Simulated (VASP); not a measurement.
Set up this calculation in VASP 6.6.1, as the native input.

```
Task                    : single point
Functional              : PBEsol
Potentials or basis     : VASP PAW PBE potentials, release 64 (Cu_sv_GW, O)
Cutoff                  : 610 eV
k mesh                  : 8 × 8 × 6
Occupations             : fermi-dirac, width 0.05 eV
Spin                    : no spin polarisation
Dipole correction       : no
k mesh for the DOS      : 12 × 12 × 9
Occupations for the DOS : tetrahedron
Further INCAR settings  : ALGO = Normal; EDIFF = 1e-06
```

Crystal: CuO.

```
Cu O
1.0
     2.34465   -1.71340    0.00000
     2.34465    1.71340    0.00000
    -0.86055    0.00000    5.05944
Cu O
2 2
Direct
  0.49680 0.00320 0.50000
  0.00320 0.49680 0.00000
  0.40560 0.57140 0.75370
  0.57140 0.40560 0.25370
```

One way to write it, as run:

POSCAR

```
CuO
1.0
    2.3446500000     -1.7134000000      0.0000000000
    2.3446500000      1.7134000000      0.0000000000
   -0.8605543552      0.0000000000      5.0594363927
Cu O
2 2
Direct
    0.4968000000      0.0032000000      0.5000000000
    0.0032000000      0.4968000000      0.0000000000
    0.4056000000      0.5714000000      0.7537000000
    0.5714000000      0.4056000000      0.2537000000
```

INCAR.step1

```
SYSTEM = CuO
PREC = Accurate ; ENCUT = 610
EDIFF = 1E-6 ; ISMEAR = -1
SIGMA = 0.05 ; LREAL = .FALSE.
LASPH = .TRUE. ; NELM = 120
ALGO = Normal ; ISIF = 2
LWAVE = .FALSE. ; LCHARG = .TRUE.
LMAXMIX = 4 ; GGA = PS
NBANDS = 33 ; GGA_COMPAT = .FALSE.
NEDOS = 2001 ; LORBIT = 11
```

KPOINTS.step1

```
regular mesh
0
G
  8 8 6
  0 0 0
```

INCAR.step2

```
SYSTEM = CuO
PREC = Accurate ; ENCUT = 610
EDIFF = 1E-6 ; ISMEAR = -5
SIGMA = 0.05 ; LREAL = .FALSE.
LASPH = .TRUE. ; NELM = 120
ALGO = Normal ; ISIF = 2
LWAVE = .FALSE. ; LCHARG = .FALSE.
LMAXMIX = 4 ; GGA = PS
LORBIT = 10 ; NEDOS = 2001
ICHARG = 11 ; GGA_COMPAT = .FALSE.
```

KPOINTS.step2

```
regular mesh
0
G
  12 12 9
  0 0 0
```

Potentials or basis: VASP PAW PBE potentials, release 64 (Cu_sv_GW, O).

Launch:

```console
$ cat potpaw_PBE.64/Cu_sv_GW/POTCAR potpaw_PBE.64/O/POTCAR > POTCAR
$ cp INCAR.step1 INCAR
$ cp KPOINTS.step1 KPOINTS
$ mpirun -np 1 vasp_std > vasp.out
$ cp INCAR.step2 INCAR
$ cp KPOINTS.step2 KPOINTS
$ mpirun -np 1 vasp_std > vasp.out
```

Results of the run:

The valence electrons inside the program's atomic spheres are Cu 17.53; O 4.93.

It took 14 min on 1 thread of AMD EPYC 7R43 64-Core Processor (Zen 3), with other jobs on the host, peak memory 0.55 GiB.
